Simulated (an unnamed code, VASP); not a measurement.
## Ba in VASP and in the unnamed code

```
Ba
1.0
     3.95010    0.00000    0.00000
     0.00000    3.95010    0.00000
     0.00000    0.00000    3.94469
Ba
1
Cartesian
  0.0000 0.0000 0.0000
```

Alike in both runs: functional PBE; k mesh 14 × 14 × 14; occupations gaussian, width 0.1 eV; no spin polarisation.

The unnamed code relaxed the structure, and its values are those at the end. VASP's run is a single point on that final structure, the one shown.

```csv
,VASP,unnamed code
version,VASP 6.6.1,unnamed code
potentials or method,"VASP PAW PBE potentials, release 64 (Ba_sv)","scalar-relativistic, plane waves, PAW"
plane-wave cutoff (eV),520,420
valence electrons in the cell,10,10
```

```csv
,VASP,unnamed code,unnamed code less VASP
gap on the k mesh at the Fermi level (eV),none,none,-
pressure (GPa),0.1,0.0,-0.11
```

A gap of «none» marks a metal or a gap that the smearing closes. With one functional, cell and mesh, what is left measures potentials, basis and numerics.

Neither program's run includes spin-orbit coupling.
